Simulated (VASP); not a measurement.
A run of VASP 6.6.1 is set up as follows.

File INCAR:

```
ALGO     = Normal         # electronic algorithm
EDIFF    = 1E-7           # SCF threshold, eV
EDIFFG   = -0.01          # ionic threshold
ENCUT    = 500            # plane-wave cutoff, eV
GGA      = PE             # functional
GGA_COMPAT= False        
IBRION   = 2              # ionic algorithm
ISIF     = 3              # what is computed and relaxed
ISMEAR   = -1             # smearing method
IVDW     = 12             # dispersion correction
LASPH    = True           # aspherical terms in the spheres
LCHARG   = False          # write CHGCAR
LREAL    = False          # projectors in reciprocal space
LWAVE    = False          # write WAVECAR
NELM     = 120            # most SCF steps
NELMIN   = 4            
NSW      = 60             # ionic steps
PREC     = Accurate       # precision mode
SIGMA    = 0.05           # smearing width, eV
```

File KPOINTS:

```
k-points
0
Gamma
  8 8 8
```

POSCAR

```
TiSe
1.0
    3.2035900000      0.0000000000      0.0000000000
    0.0000000000      3.2035900000      0.0000000000
    0.0000000000      0.0000000000      3.2035900000
Ti Se
1 1
Direct
    0.0000000000      0.0000000000      0.0000000000
    0.5000000000      0.5000000000      0.5000000000
```

Potentials or basis: VASP PAW PBE potentials, release 64 (Ti_sv, Se).

Command:

```sh
$ cat potpaw_PBE.64/Ti_sv/POTCAR potpaw_PBE.64/Se/POTCAR > POTCAR
$ mpirun -np 1 vasp_std > vasp.out
```

Problem. Predict the relaxed volume.

Solution. 15.65 Å³/atom.

Problem. What does it give for the space group after relaxing (to 0.1 Å)?

Solution. Pm-3m (No. 221).

Step by step:
| step | energy change (eV) | largest force (eV/Å) | pressure (GPa) | volume (Å³) |
| --- | --- | --- | --- | --- |
| 1 | 0.0000 | 0.0000 | -5.74 | 32.88 |
| 2 | -0.0114 | 0.0000 | 5.28 | 30.15 |
| 3 | -0.0296 | 0.0000 | -0.02 | 31.30 |

The PBE+D3(BJ) cell relaxation behind this (2 atoms in its input) took 30 s (wall time) on one MPI rank of Intel Xeon 8481C. The host was shared, so the time is rough.
